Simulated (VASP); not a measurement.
# Be in VASP: single point with LDA

Aim: the single point of Be with LDA.

Program: VASP 6.6.1. These are calculated values, not measurements. Logs are shortened: lines on timing, memory, paths and dates and some standing lists are left out, and cuts for length are marked.

### 1 The cell of the first run

The cell holds a slab with vacuum, 17 atoms: a = 4.580 Å, b = 4.580 Å, c = 18.383 Å, α = 90.00°, β = 90.00°, γ = 60.00°.

### 2 Single point, LDA

The input, INCAR:

```
SYSTEM = Be
  ALGO = Normal
  EDIFF = 1E-7
  ENCUT = 520
  ISIF = 2
  ISMEAR = 0
  LASPH = .True.
  LCHARG = .False.
  LREAL = Auto
  LWAVE = .False.
  NBANDS = 31
  NELM = 100
  PREC = Accurate
  SIGMA = 0.05
```

The input, KPOINTS:

```
k-points
0
Gamma
  5 5 1
  0 0 0
```

The input, POSCAR:

```
Be
1.0
    4.5800000000      0.0000000000      0.0000000000
    2.2900000000      3.9663960000      0.0000000000
    0.0000000000      0.0000000000     18.3826450000
Be
17
Direct
   -0.1666667000      0.3333333000      0.0543991000
    0.3333333000      0.3333333000      0.0543991000
   -0.1666667000      0.8333333000      0.0543991000
    0.3333333000      0.8333333000      0.0543991000
    0.0006203522      0.0006877855      0.1527009221
    0.4990113596      0.0002181110      0.1521547171
    0.0002103256      0.4989612662      0.1522418018
    0.5001695980      0.5001032098      0.1533196860
   -0.1709877811      0.3341657966      0.2499364085
    0.3362613657      0.3367141079      0.2491648543
   -0.1665579006      0.8333561386      0.2478342388
    0.3341134941      0.8287146892      0.2497743394
   -0.0014263033     -0.0019379709      0.3463162797
    0.4960015816      0.0042111358      0.3417497904
    0.0040298339      0.4968495136      0.3424168110
    0.5040206892      0.5028610556      0.3572763163
    0.8096908754      0.8175751433      0.4262547934
```

Potentials or basis: VASP PAW LDA potentials, release 64 (Be).

Started as:

```
> cat potpaw_LDA.64/Be/POTCAR > POTCAR
> mpirun -np 1 vasp_std > vasp.out
```

OUTCAR:

```text
SYSTEM = Be
   EDIFF = 1E-7
   ENCUT = 520
   ISIF = 2
   ISMEAR = 0
   LASPH = .True.
   LREAL = Auto
   NELM = 100
   PREC = Accurate

 ion  position               nearest neighbor table
   1  0.833  0.333  0.054-   7 2.23   5 2.24   8 2.25   3 2.29   3 2.29   4 2.29   4 2.29   2 2.29
                             2 2.29
   2  0.333  0.333  0.054-   6 2.23   7 2.23   8 2.25   4 2.29   3 2.29   4 2.29   3 2.29   1 2.29
                             1 2.29
   3  0.833  0.833  0.054-   6 2.23   7 2.23   5 2.24   1 2.29   1 2.29   2 2.29   2 2.29   4 2.29
                             4 2.29
   4  0.333  0.833  0.054-   6 2.23   5 2.24   8 2.25   2 2.29   1 2.29   2 2.29   1 2.29   3 2.29
                             3 2.29
   5  0.001  0.001  0.153-  11 2.20  12 2.22   9 2.22   1 2.24   4 2.24   3 2.24   7 2.28   6 2.28
                             8 2.29   8 2.29   6 2.30   7 2.30
   6  0.499  0.000  0.152-  11 2.20  10 2.23   4 2.23   2 2.23   3 2.23  12 2.24   5 2.28   7 2.28
                             8 2.29   8 2.29   7 2.30   5 2.30
   7  0.000  0.499  0.152-  11 2.20  10 2.23   1 2.23   2 2.23   3 2.23   9 2.24   5 2.28   6 2.28
                             8 2.29   8 2.29   6 2.30   5 2.30
   8  0.500  0.500  0.153-  10 2.19  12 2.20   9 2.20   1 2.25   4 2.25   2 2.25   7 2.29   6 2.29
                             5 2.29   5 2.29   6 2.29   7 2.29
   9  0.829  0.334  0.250-  15 2.16   8 2.20  13 2.22   5 2.22   7 2.24  10 2.25  12 2.27  11 2.28
                            11 2.30  12 2.31  10 2.33  16 2.36
  10  0.336  0.337  0.249-  14 2.15  15 2.16   8 2.19   7 2.23   6 2.23  12 2.25   9 2.25  11 2.29
                            11 2.29   9 2.33  12 2.33
  11  0.833  0.833  0.248-  14 2.18  15 2.19   5 2.20   7 2.20   6 2.20  13 2.23  12 2.28   9 2.28
                            10 2.29  10 2.29   9 2.30  12 2.30
  12  0.334  0.829  0.250-  14 2.16   8 2.20  13 2.22   5 2.22   6 2.24  10 2.25   9 2.27  11 2.28
                            11 2.30   9 2.31  10 2.33  16 2.36
  13  0.999  0.998  0.346-  17 2.08   9 2.22  12 2.22  11 2.23  15 2.28  14 2.29  14 2.29  16 2.30
                            15 2.30  16 2.30
  14  0.496  0.004  0.342-  17 1.99  10 2.15  12 2.16  11 2.18  15 2.25  13 2.29  13 2.29  16 2.30
                            16 2.32  15 2.33
  15  0.004  0.497  0.342-  17 2.00  10 2.16   9 2.16  11 2.19  14 2.25  13 2.28  16 2.29  13 2.30
                            16 2.32  14 2.33
  16  0.504  0.503  0.357-  15 2.29  14 2.30  13 2.30  13 2.30  15 2.32  14 2.32   9 2.36  12 2.36

  17  0.810  0.818  0.426-  14 1.99  15 2.00  13 2.08

  LATTYP: Found a hexagonal cell.
 ALAT       =     4.5799996975
 C/A-ratio  =     4.0136782127

  Lattice vectors:

 A1 = (  -2.2900000000,  -3.9663960000,   0.0000000000)
 A2 = (   4.5800000000,   0.0000000000,   0.0000000000)
 A3 = (   0.0000000000,   0.0000000000,  18.3826450000)

Analysis of symmetry for initial positions (statically):
=====================================================================
 Subroutine PRICEL returns:
 Original cell was already a primitive cell.

 Routine SETGRP: Setting up the symmetry group for a
 hexagonal supercell.

 Subroutine GETGRP returns: Found  1 space group operations
 (whereof  1 operations were pure point group operations)
 out of a pool of 24 trial point group operations.

The static configuration has the point symmetry C_1 .

Analysis of symmetry for dynamics (positions and initial velocities):
=====================================================================
 Subroutine PRICEL returns:
 Original cell was already a primitive cell.

 Routine SETGRP: Setting up the symmetry group for a
 hexagonal supercell.

 Subroutine GETGRP returns: Found  1 space group operations
 (whereof  1 operations were pure point group operations)
 out of a pool of 24 trial point group operations.

The dynamic configuration has the point symmetry C_1 .

 Subroutine INISYM returns: Found  1 space group operations
 (whereof  1 operations are pure point group operations),
 and found     1 'primitive' translations

----------------------------------------------------------------------------------------

                                     Primitive cell

  volume of cell :     333.9409

  direct lattice vectors                    reciprocal lattice vectors
     4.580000000  0.000000000  0.000000000     0.218340611 -0.126059022  0.000000000
     2.290000000  3.966396000  0.000000000     0.000000000  0.252118044  0.000000000
     0.000000000  0.000000000 18.382645000     0.000000000  0.000000000  0.054399136

  length of vectors
     4.580000000  4.579999697 18.382645000     0.252118027  0.252118044  0.054399136

  position of ions in fractional coordinates (direct lattice)
     0.833333300  0.333333300  0.054399100
     0.333333300  0.333333300  0.054399100
     0.833333300  0.833333300  0.054399100
     0.333333300  0.833333300  0.054399100
     0.000620352  0.000687785  0.152700922
     0.499011360  0.000218111  0.152154717
[... 9 lines left out ...]
     0.504020689  0.502861056  0.357276316
     0.809690875  0.817575143  0.426254793

  ion indices of the primitive-cell ions
   primitive index   ion index
                 1           1
                 2           2
                 3           3
                 4           4
                 5           5
                 6           6
[... 9 lines left out ...]
                16          16
                17          17

----------------------------------------------------------------------------------------

 KPOINTS: k-points

Automatic generation of k-mesh.
 Grid dimensions read from file:
 generate k-points for:    5    5    1

 Generating k-lattice:

  Cartesian coordinates                     Fractional coordinates (reciprocal lattice)
     0.043668122 -0.025211804  0.000000000     0.200000000  0.000000000  0.000000000
     0.000000000  0.050423609  0.000000000     0.000000000  0.200000000  0.000000000
     0.000000000  0.000000000  0.054399136     0.000000000  0.000000000  1.000000000

  Length of vectors
     0.050423605  0.050423609  0.054399136

  Shift w.r.t. Gamma in fractional coordinates (k-lattice)
     0.000000000  0.000000000  0.000000000

 Subroutine IBZKPT returns following result:
 ===========================================

 Found     13 irreducible k-points:

 Following reciprocal coordinates:
            Coordinates               Weight
  0.000000  0.000000  0.000000      1.000000
  0.200000  0.000000  0.000000      2.000000
  0.200000  0.200000  0.000000      2.000000
  0.000000  0.200000  0.000000      2.000000
  0.400000  0.000000  0.000000      2.000000
  0.400000  0.400000  0.000000      2.000000
  0.000000  0.400000  0.000000      2.000000
  0.400000  0.200000  0.000000      2.000000
  0.200000  0.400000  0.000000      2.000000
 -0.200000  0.200000  0.000000      2.000000
 -0.400000  0.200000  0.000000      2.000000
  0.400000 -0.400000  0.000000      2.000000
 -0.200000  0.400000  0.000000      2.000000
   k-points           NKPTS =     13   k-points in BZ     NKDIM =     13   number of bands    NBANDS=     31
   number of dos      NEDOS =    301   number of ions     NIONS =     17
   total plane-waves  NPLWV = 181440
   dimension x,y,z NGX =    36 NGY =   36 NGZ =  140
   dimension x,y,z NGXF=    72 NGYF=   72 NGZF=  280
   ions per type =              17
   NGX,Y,Z   is equivalent  to a cutoff of  13.07, 13.07, 12.66 a.u.
   NGXF,Y,Z  is equivalent  to a cutoff of  26.13, 26.13, 25.32 a.u.
 SYSTEM =  Be
   PREC   = accura    normal or accurate (medium, high low for compatibility)
   ISTART =      0    job   : 0-new  1-cont  2-samecut
   ICHARG =      2    charge: 1-file 2-atom 10-const
   ISPIN  =      1    spin polarized calculation?
   LNONCOLLINEAR =      F non collinear calculations
   LSORBIT =      F    spin-orbit coupling
   LASPH  =      T    aspherical Exc in radial PAW
   ENCUT  =  520.0 eV  38.22 Ry    6.18 a.u.   8.52  8.52 34.18*2*pi/ulx,y,z
   NELM   =    100;   NELMIN=  2; NELMDL= -5     # of ELM steps
   EDIFF  = 0.1E-06   stopping-criterion for ELM
   LREAL  =      T    real-space projection
   EDIFFG = 0.1E-05   stopping-criterion for IOM
   NSW    =      0    number of steps for IOM
   IBRION =     -1    ionic relax: 0-MD 1-quasi-New 2-CG
   NFREE  =      0    steps in history (QN), initial steepest desc. (CG)
   ISIF   =      2    stress and relaxation
   ISYM   =      2    0-nonsym 1-usesym 2-fastsym
   POTIM  = 0.5000    time-step for ionic-motion
   TEBEG  =    0.0;   TEEND  =   0.0 temperature during run
   PSTRESS=    0.0 pullay stress
   NELECT =      34.0000    total number of electrons
   NUPDOWN=      -1.0000    fix difference up-down
   EMIN   =  10.00;   EMAX   =-10.00  energy-range for DOS
   EFERMI =   0.00;   METHOD = LEGACY
   ISMEAR =     0;   SIGMA  =   0.05  broadening in eV -4-tet -1-fermi 0-gaus
   EFERMI_NEDOS =   21; number of points for ismear=-14 and -15
   IALGO  =     38    algorithm
   IMIX   =      4    mixing-type and parameters
     AMIX     =   0.40;   BMIX     =  1.00
     AMIX_MAG =   1.60;   BMIX_MAG =  1.00
  volume/ion in A,a.u.               =      19.64       132.56
  Fermi-wavevector in a.u.,A,eV,Ry     =   0.764442  1.444586  7.950861  0.584372
  Thomas-Fermi vector in A             =   1.864345
   LORBIT       =      0    0 simple, 1 ext, 2 COOP (PROOUT), +10 PAW based schemes
   GGA     = CA    functional components
   LHFCALC =     F    Hartree Fock is set to
   AEXX    =    0.0000 exact exchange contribution
   IVDW    =     0    specifies the selected vdW correction
   LEPSILON=     F    determine dielectric tensor
   LRPA    =     F    only Hartree local field effects (RPA)
 non-spin polarized calculation
 Gauss-broadening in eV      SIGMA  =   0.05
  energy-cutoff  :      520.00
  volume of cell :      333.94
 maximum number of plane-waves:      9041
 NGX is ok and might be reduce to    36
   NGX = 17   NGY = 17   NGZ = 69

 number of electron      34.0000000 magnetization

 Free energy of the ion-electron system (eV)
  ---------------------------------------------------
  ext. energy  EPLUGINS =         0.00000000
  ---------------------------------------------------
  free energy    TOTEN  =       -65.05835699 eV

  energy without entropy =      -65.05566187  energy(sigma->0) =      -65.05700943

 E-fermi :   0.1219     XC(G=0):  -5.5902

 val. band max:        0.0782480155   @ k =   0.4000   0.4000   0.0000
 cond. band min:       0.1403951641   @ k =   0.0000   0.0000   0.0000
 fundamental gap:      0.0621471486
 Fermi energy:         0.1219434031

 k-point     1 :       0.0000    0.0000    0.0000
  band No.  band energies     occupation
      1     -10.1607      2.00000
      2      -8.8372      2.00000
      3      -6.9297      2.00000
      4      -4.8475      2.00000
      5      -4.0750      2.00000
      6      -4.0722      2.00000
[... 21 lines left out ...]
     28       4.1344      0.00000
     29       4.5009      0.00000

 k-point     2 :       0.2000    0.0000    0.0000
  band No.  band energies     occupation
      1      -9.8820      2.00000
      2      -8.5578      2.00000
      3      -6.6588      2.00000
      4      -5.7691      2.00000
      5      -4.7729      2.00000
      6      -4.4736      2.00000
[... 21 lines left out ...]
     28       3.9500      0.00000
     29       4.6897      0.00000

 k-point     3 :       0.2000    0.2000    0.0000
  band No.  band energies     occupation
      1      -9.8819      2.00000
      2      -8.5573      2.00000
      3      -6.6561      2.00000
      4      -5.7690      2.00000
      5      -4.7790      2.00000
      6      -4.4677      2.00000
[... 285 lines left out ...]
      4      -6.7840      2.00000
      5      -6.7724      2.00000
      6      -5.5586      2.00000
[... 21 lines left out ...]
     28       5.3011      0.00000
     29       5.4606      0.00000

 k-point    13 :      -0.2000    0.4000    0.0000
  band No.  band energies     occupation
      1      -8.2538      2.00000
      2      -8.1698      2.00000
      3      -7.0322      2.00000
      4      -6.7757      2.00000
      5      -6.7729      2.00000
      6      -5.5425      2.00000
[... 21 lines left out ...]
     28       5.3100      0.00000
     29       5.4979      0.00000
 [bands above 29 left out]

------------------------ aborting loop because EDIFF is reached ----------------------------------------

  FORCE on cell =-STRESS in cart. coord.  units (eV):
  Direction    XX          YY          ZZ          XY          YZ          ZX
  --------------------------------------------------------------------------------------
  -------------------------------------------------------------------------------------
  Total      -14.4563107    -14.0550512      0.1834993     -0.4187736      0.0011560      0.0207503
  in kB      -69.3583108    -67.4331528      0.8803909     -2.0091870      0.0055463      0.0995555
  external PRESSURE =     -45.3036909 kB  Pullay stress =       0.0000000 kB

 VOLUME and BASIS-vectors are now :
 -----------------------------------------------------------------------------
  energy-cutoff  :      520.00
  volume of cell :      333.94
      direct lattice vectors                 reciprocal lattice vectors
     4.580000000  0.000000000  0.000000000     0.218340611 -0.126059022  0.000000000
     2.290000000  3.966396000  0.000000000     0.000000000  0.252118044  0.000000000
     0.000000000  0.000000000 18.382645000     0.000000000  0.000000000  0.054399136

 POSITION                                       TOTAL-FORCE (eV/Angst)
 -----------------------------------------------------------------------------------
      4.58000      1.32213      1.00000        -0.011827     -0.007755      0.013534
      2.29000      1.32213      1.00000         0.012057      0.009830     -0.012179
      5.72500      3.30533      1.00000         0.016562      0.006503     -0.046558
      3.43500      3.30533      1.00000        -0.015053     -0.008062      0.009673
      0.00442      0.00273      2.80705         0.000239      0.000523     -0.009053
      2.28597      0.00087      2.79701        -0.002039     -0.000198     -0.003038
[... 9 lines left out ...]
      3.45997      1.99455      6.56768        -0.003927     -0.001112      0.014823
      5.58063      3.24283      7.83569         0.010087     -0.000050      0.006666
 -----------------------------------------------------------------------------------
    total drift:                               -0.000452     -0.000011      0.001491

  FREE ENERGIE OF THE ION-ELECTRON SYSTEM (eV)
  ---------------------------------------------------
  free  energy   TOTEN  =       -65.0583569882 eV

  energy  without entropy=      -65.0556618718  energy(sigma->0) =      -65.05700943
```

It took 15 min on 1 thread of AMD EPYC 7R13, shared host; peak memory 0.32 GiB.

What came out:

```
Free energy   : -65.0584 eV
Largest force : 0.050 eV/Å
```

Forces in eV/Å, atoms in the order of the input:
```
Be  -0.012 -0.008  0.014
Be   0.012  0.010 -0.012
Be   0.017  0.007 -0.047
Be  -0.015 -0.008  0.010
Be   0.000  0.001 -0.009
Be  -0.002  0.000 -0.003
Be  -0.001 -0.001 -0.005
Be   0.000  0.000  0.003
Be   0.012 -0.004 -0.001
Be  -0.014 -0.008 -0.005
Be  -0.001 -0.001  0.009
Be   0.002  0.013 -0.001
Be  -0.002  0.000 -0.002
Be   0.005 -0.007  0.018
Be  -0.006  0.009  0.010
Be  -0.004 -0.001  0.015
Be   0.010  0.000  0.007
```

Caveat: there is no dipole correction, which matters where the two faces differ.
